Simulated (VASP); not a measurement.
# SnSe2 (P-3m1) in VASP: a series of runs, part 2 of 2

VASP 6.6.1.

### 4 Single point, PBE

INCAR reads:

```
  ALGO = Normal
  EDIFF = 1E-6
  ENCUT = 500
  GGA = PE
  GGA_COMPAT = False
  ISIF = 2
  ISMEAR = 0
  LASPH = True
  LCHARG = True
  LELF = True
  LREAL = False
  LVHAR = True
  LWAVE = False
  NBANDS = 20
  NELM = 120
  PREC = Accurate
  SIGMA = 0.01
```

KPOINTS reads:

```
k-points
0
Gamma
  12 12 4
```

POSCAR reads:

```
SnSe2
1.0
    3.8251493193      0.0000000000      0.0000000000
   -1.9125746596      3.3126764838      0.0000000000
    0.0000000000      0.0000000000      6.2270792392
Sn Se
1 2
Direct
    0.0000000000      0.0000000000      0.0000000000
    0.3333333333      0.6666666667      0.2530782152
    0.6666666667      0.3333333333      0.7469217848
```

Potentials or basis: VASP PAW PBE potentials, release 64 (Sn_d, Se).

Run with:

```sh
$ cat potpaw_PBE.64/Sn_d/POTCAR potpaw_PBE.64/Se/POTCAR > POTCAR
$ mpirun -np 1 vasp_std > vasp.out
```

OUTCAR:

```text
EDIFF = 1E-6
   ENCUT = 500
   GGA = PE
   ISIF = 2
   ISMEAR = 0
   LASPH = True
   LREAL = False
   NELM = 120
   PREC = Accurate

 ion  position               nearest neighbor table
   1  0.000  0.000  0.000-   2 2.71   3 2.71   2 2.71   3 2.71   3 2.71   2 2.71
   2  0.333  0.667  0.253-   1 2.71   1 2.71   1 2.71
   3  0.667  0.333  0.747-   1 2.71   1 2.71   1 2.71

  LATTYP: Found a hexagonal cell.
 ALAT       =     3.8251493193
 C/A-ratio  =     1.6279310216

  Lattice vectors:

 A1 = (   3.8251493193,   0.0000000000,   0.0000000000)
 A2 = (  -1.9125746596,   3.3126764838,   0.0000000000)
 A3 = (   0.0000000000,   0.0000000000,   6.2270792392)

Analysis of symmetry for initial positions (statically):
=====================================================================
 Subroutine PRICEL returns:
 Original cell was already a primitive cell.

 Routine SETGRP: Setting up the symmetry group for a
 hexagonal supercell.

 Subroutine GETGRP returns: Found 12 space group operations
 (whereof 12 operations were pure point group operations)
 out of a pool of 24 trial point group operations.

The static configuration has the point symmetry D_3d.

Analysis of symmetry for dynamics (positions and initial velocities):
=====================================================================
 Subroutine PRICEL returns:
 Original cell was already a primitive cell.

 Routine SETGRP: Setting up the symmetry group for a
 hexagonal supercell.

 Subroutine GETGRP returns: Found 12 space group operations
 (whereof 12 operations were pure point group operations)
 out of a pool of 24 trial point group operations.

The dynamic configuration has the point symmetry D_3d.

 Subroutine INISYM returns: Found 12 space group operations
 (whereof 12 operations are pure point group operations),
 and found     1 'primitive' translations

----------------------------------------------------------------------------------------

                                     Primitive cell

  volume of cell :      78.9063

  direct lattice vectors                    reciprocal lattice vectors
     3.825149319  0.000000000  0.000000000     0.261427703  0.150935355  0.000000000
    -1.912574660  3.312676484  0.000000000     0.000000000  0.301870709  0.000000000
     0.000000000  0.000000000  6.227079239     0.000000000  0.000000000  0.160588931

  length of vectors
     3.825149319  3.825149319  6.227079239     0.301870709  0.301870709  0.160588931

  position of ions in fractional coordinates (direct lattice)
     0.000000000  0.000000000  0.000000000
     0.333333333  0.666666667  0.253078215
     0.666666667  0.333333333  0.746921785

  ion indices of the primitive-cell ions
   primitive index   ion index
                 1           1
                 2           2
                 3           3

----------------------------------------------------------------------------------------

 KPOINTS: k-points

Automatic generation of k-mesh.
 Grid dimensions read from file:
 generate k-points for:   12   12    4

 Generating k-lattice:

  Cartesian coordinates                     Fractional coordinates (reciprocal lattice)
     0.021785642  0.012577946  0.000000000     0.083333333  0.000000000  0.000000000
     0.000000000  0.025155892  0.000000000     0.000000000  0.083333333  0.000000000
     0.000000000  0.000000000  0.040147233     0.000000000  0.000000000  0.250000000

  Length of vectors
     0.025155892  0.025155892  0.040147233

  Shift w.r.t. Gamma in fractional coordinates (k-lattice)
     0.000000000  0.000000000  0.000000000

 Subroutine IBZKPT returns following result:
 ===========================================

 Found     69 irreducible k-points:

 Following reciprocal coordinates:
            Coordinates               Weight
  0.000000  0.000000  0.000000      1.000000
  0.083333  0.000000  0.000000      6.000000
  0.166667  0.000000  0.000000      6.000000
  0.250000 -0.000000  0.000000      6.000000
  0.333333  0.000000  0.000000      6.000000
  0.416667  0.000000  0.000000      6.000000
[... 16 lines left out ...]
  0.166667  0.000000  0.250000      6.000000
  0.000000  0.166667  0.250000      6.000000
 [... further k-points ...]
   k-points           NKPTS =     69   k-points in BZ     NKDIM =     69   number of bands    NBANDS=     20
   number of dos      NEDOS =    301   number of ions     NIONS =      3
   total plane-waves  NPLWV =  37632
   dimension x,y,z NGX =    28 NGY =   28 NGZ =   48
   dimension x,y,z NGXF=    56 NGYF=   56 NGZF=   96
   ions per type =               1   2
   NGX,Y,Z   is equivalent  to a cutoff of  12.17, 12.17, 12.81 a.u.
   NGXF,Y,Z  is equivalent  to a cutoff of  24.34, 24.34, 25.63 a.u.
 SYSTEM =  unknown system
   PREC   = accura    normal or accurate (medium, high low for compatibility)
   ISTART =      0    job   : 0-new  1-cont  2-samecut
   ICHARG =      2    charge: 1-file 2-atom 10-const
   ISPIN  =      1    spin polarized calculation?
   LNONCOLLINEAR =      F non collinear calculations
   LSORBIT =      F    spin-orbit coupling
   LASPH  =      T    aspherical Exc in radial PAW
   ENCUT  =  500.0 eV  36.75 Ry    6.06 a.u.   6.97  6.97 11.35*2*pi/ulx,y,z
   NELM   =    120;   NELMIN=  2; NELMDL= -5     # of ELM steps
   EDIFF  = 0.1E-05   stopping-criterion for ELM
   LREAL  =      F    real-space projection
   EDIFFG = 0.1E-04   stopping-criterion for IOM
   NSW    =      0    number of steps for IOM
   IBRION =     -1    ionic relax: 0-MD 1-quasi-New 2-CG
   NFREE  =      0    steps in history (QN), initial steepest desc. (CG)
   ISIF   =      2    stress and relaxation
   ISYM   =      2    0-nonsym 1-usesym 2-fastsym
   POTIM  = 0.5000    time-step for ionic-motion
   TEBEG  =    0.0;   TEEND  =   0.0 temperature during run
   PSTRESS=    0.0 pullay stress
   NELECT =      26.0000    total number of electrons
   NUPDOWN=      -1.0000    fix difference up-down
   EMIN   =  10.00;   EMAX   =-10.00  energy-range for DOS
   EFERMI =   0.00;   METHOD = LEGACY
   ISMEAR =     0;   SIGMA  =   0.01  broadening in eV -4-tet -1-fermi 0-gaus
   EFERMI_NEDOS =   21; number of points for ismear=-14 and -15
   IALGO  =     38    algorithm
   IMIX   =      4    mixing-type and parameters
     AMIX     =   0.40;   BMIX     =  1.00
     AMIX_MAG =   1.60;   BMIX_MAG =  1.00
  volume/ion in A,a.u.               =      26.30       177.50
  Fermi-wavevector in a.u.,A,eV,Ry     =   1.130738  2.136785 17.395981  1.278569
  Thomas-Fermi vector in A             =   2.267435
   LORBIT       =      0    0 simple, 1 ext, 2 COOP (PROOUT), +10 PAW based schemes
   GGA     = PE    functional components
   LHFCALC =     F    Hartree Fock is set to
   AEXX    =    0.0000 exact exchange contribution
   IVDW    =     0    specifies the selected vdW correction
   LEPSILON=     F    determine dielectric tensor
   LRPA    =     F    only Hartree local field effects (RPA)
 non-spin polarized calculation
 Gauss-broadening in eV      SIGMA  =   0.01
  energy-cutoff  :      500.00
  volume of cell :       78.91
 maximum number of plane-waves:      2020
   NGX = 13   NGY = 13   NGZ = 23

 number of electron      26.0000000 magnetization

 Free energy of the ion-electron system (eV)
  ---------------------------------------------------
  ext. energy  EPLUGINS =         0.00000000
  ---------------------------------------------------
  free energy    TOTEN  =       -11.82420664 eV

  energy without entropy =      -11.82420664  energy(sigma->0) =      -11.82420664

 E-fermi :   4.0655     XC(G=0):  -9.3752

 val. band max:        3.9405900055   @ k =   0.0833   0.0833   0.0000
 cond. band min:       4.6763005673   @ k =   0.5000  -0.0000   0.5000
 fundamental gap:      0.7357105618
 Fermi energy:         4.0655357376

 k-point     1 :       0.0000    0.0000    0.0000
  band No.  band energies     occupation
      1     -17.2867      2.00000
      2     -17.2867      2.00000
      3     -17.2498      2.00000
      4     -17.2381      2.00000
      5     -17.2381      2.00000
      6      -9.8328      2.00000
[... 12 lines left out ...]
     19      12.9294      0.00000
     20      12.9294      0.00000
[... 507 lines left out ...]
 k-point    24 :       0.0000    0.1667    0.2500
  band No.  band energies     occupation
      1     -17.2980      2.00000
      2     -17.2778      2.00000
      3     -17.2460      2.00000
      4     -17.2406      2.00000
      5     -17.2367      2.00000
      6      -9.4888      2.00000
[... 12 lines left out ...]
     19      11.9752      0.00000
     20      12.8825      0.00000

 [... further k-points ...]

------------------------ aborting loop because EDIFF is reached ----------------------------------------

  FORCE on cell =-STRESS in cart. coord.  units (eV):
  Direction    XX          YY          ZZ          XY          YZ          ZX
  --------------------------------------------------------------------------------------
  -------------------------------------------------------------------------------------
  Total        1.4303337      1.4303337      1.5196020      0.0000000      0.0000000      0.0000000
  in kB       29.0426441     29.0426441     30.8552178      0.0000000      0.0000000      0.0000000
  external PRESSURE =      29.6468353 kB  Pullay stress =       0.0000000 kB

 VOLUME and BASIS-vectors are now :
 -----------------------------------------------------------------------------
  energy-cutoff  :      500.00
  volume of cell :       78.91
      direct lattice vectors                 reciprocal lattice vectors
     3.825149319  0.000000000  0.000000000     0.261427703  0.150935355  0.000000000
    -1.912574660  3.312676484  0.000000000     0.000000000  0.301870709  0.000000000
     0.000000000  0.000000000  6.227079239     0.000000000  0.000000000  0.160588931

 POSITION                                       TOTAL-FORCE (eV/Angst)
 -----------------------------------------------------------------------------------
      0.00000      0.00000      0.00000         0.000000      0.000000      0.000000
     -0.00000      2.20845      1.57594        -0.000000      0.000000      0.275047
      1.91257      1.10423      4.65114         0.000000     -0.000000     -0.275047
 -----------------------------------------------------------------------------------
    total drift:                                0.000000     -0.000000      0.000000

  FREE ENERGIE OF THE ION-ELECTRON SYSTEM (eV)
  ---------------------------------------------------
  free  energy   TOTEN  =       -11.8242066394 eV

  energy  without entropy=      -11.8242066394  energy(sigma->0) =      -11.82420664
```

It took 89 s on 1 thread of Intel Xeon (Emerald Rapids), shared host; peak memory 0.25 GiB.

Results:

```yaml
Free_energy: -11.8242 eV
Pressure: 3.0 GPa
Largest_force: 0.275 eV/Å
Band_gap_on_the_k_mesh: 0.74 eV (least direct gap 1.12 eV)
```

Forces in eV/Å, atoms in the order of the input:
```
Sn   0.000  0.000  0.000
Se   0.000  0.000  0.275
Se   0.000  0.000 -0.275
```

Levels at points of the mesh, in eV from the valence-band top:
| k point | band 9 | band 10 | band 11 | band 12 | band 13 | band 14 | band 15 | band 16 | band 17 | band 18 |
| --- | --- | --- | --- | --- | --- | --- | --- | --- | --- | --- |
| (0.00, 0.00, 0.00) | -0.57 | -0.57 | -0.30 | -0.30 | -0.12 | 1.00 | 3.06 | 4.65 | 4.65 | 8.04 |
| (0.50, 0.00, 0.00) | -4.33 | -2.89 | -2.47 | -1.25 | -0.27 | 1.15 | 3.75 | 5.32 | 5.37 | 6.88 |
| (0.00, 0.00, 0.50) | -2.09 | -0.67 | -0.67 | -0.14 | -0.14 | 2.44 | 2.98 | 4.39 | 4.39 | 7.93 |
| (0.50, 0.00, 0.50) | -4.77 | -2.30 | -1.99 | -0.83 | -0.66 | 0.74 | 4.16 | 4.72 | 5.79 | 6.13 |

Caveat: semilocal functionals underestimate gaps, and a narrow one can read as zero; spin-orbit coupling is left out, which moves the levels of the heavy elements; this functional lacks dispersion, which binds layers or chains, so the pressure and a relaxed spacing across them are unreliable. A k mesh can miss the band edges.

### 5 Single point, r2SCAN

POSCAR is that of step 4.

INCAR.step1 reads:

```
SYSTEM = SnSe2
ALGO = Normal
EDIFF = 1E-5
ENCUT = 550
GGA = PE
GGA_COMPAT = .FALSE.
ISMEAR = 0
LASPH = .TRUE.
LCHARG = .FALSE.
LREAL = .FALSE.
LWAVE = .TRUE.
NBANDS = 20
NELM = 120
PREC = Accurate
SIGMA = 0.01
```

INCAR.step2 reads:

```
SYSTEM = SnSe2
ALGO = Normal
EDIFF = 1E-6
ENCUT = 550
GGA_COMPAT = .FALSE.
ISIF = 2
ISMEAR = 0
ISTART = 1
LASPH = .TRUE.
LCHARG = .FALSE.
LMIXTAU = .TRUE.
LREAL = .FALSE.
LWAVE = .FALSE.
METAGGA = R2SCAN
NBANDS = 20
NELM = 120
PREC = Accurate
SIGMA = 0.01
```

KPOINTS reads:

```
k-points
0
G
  6 6 2
  0 0 0
```

Run with:

```sh
$ cat potpaw_PBE.64/Sn_d/POTCAR potpaw_PBE.64/Se/POTCAR > POTCAR
$ cp INCAR.step1 INCAR
$ mpirun -np 1 vasp_std > vasp.out
$ cp INCAR.step2 INCAR
$ mpirun -np 1 vasp_std > vasp.out
```

Wall time 2.8 min (1 thread of Intel Xeon (Emerald Rapids), shared host); peak memory 0.21 GiB.

Results (log left out):

- Free energy: -54.6236 eV
- Pressure: 1.0 GPa
- Largest force: 0.024 eV/Å
- Band gap on the k mesh: 1.07 eV (least direct gap 1.54 eV)

Forces in eV/Å, atoms in the order of the input:
```
Sn   0.000  0.000  0.000
Se   0.000  0.000 -0.024
Se   0.000  0.000  0.024
```

Stress tensor (GPa, compression positive):
```
1.09 0.00 0.00
0.00 1.09 0.00
0.00 0.00 0.76
```

Levels at points of the mesh, in eV from the valence-band top:
```csv
k point,band 9,band 10,band 11,band 12,band 13,band 14,band 15,band 16,band 17,band 18
"(0.00, 0.00, 0.00)",-0.53,-0.53,-0.25,-0.25,-0.05,1.49,3.64,5.12,5.12,8.74
"(0.50, 0.00, 0.00)",-4.35,-2.87,-2.48,-1.17,-0.22,1.46,4.32,5.84,5.91,7.49
"(0.00, 0.00, 0.50)",-2.06,-0.63,-0.63,-0.09,-0.09,2.88,3.57,4.86,4.86,8.64
"(0.50, 0.00, 0.50)",-4.81,-2.31,-1.95,-0.77,-0.62,1.07,4.71,5.25,6.38,6.68
```

Caveat: the k points lie up to 0.50 Å⁻¹ apart; the PAW data sets were made with another functional, which shifts forces and pressure a little; spin-orbit coupling is left out, which moves the levels of the heavy elements.

### 6 Overview

```tsv
level	k mesh	cutoff (eV)	gap on the mesh (eV)	pressure (GPa)	largest force (eV/Å)
PBE	6 × 6 × 2	500	0.79	3.0	0.26
PBE	6 × 6 × 4	500	0.79	3.0	0.26
PBE	12 × 12 × 4	500	0.74	3.0	0.28
r2SCAN	6 × 6 × 2	550	1.07	1.0	0.02
```

Alike in all rows: task single point; potentials or basis VASP PAW PBE potentials, release 64 (Sn_d, Se); no spin polarisation; cell as given; smearing gaussian 0.01 eV.

Caveats: some runs use coarse meshes; spin-orbit coupling is left out, which moves the levels of the heavy elements; semilocal functionals underestimate gaps, and a narrow one can read as zero (at least some runs); this functional lacks dispersion, which binds layers or chains, so the pressure and a relaxed spacing across them are unreliable (at least some runs); the cell stands under pressure (at least some runs); the PAW data sets were made with another functional, which shifts forces and pressure a little (at least some runs).

Total energies depend on the potentials used, so only differences within one code and one set of settings carry meaning.
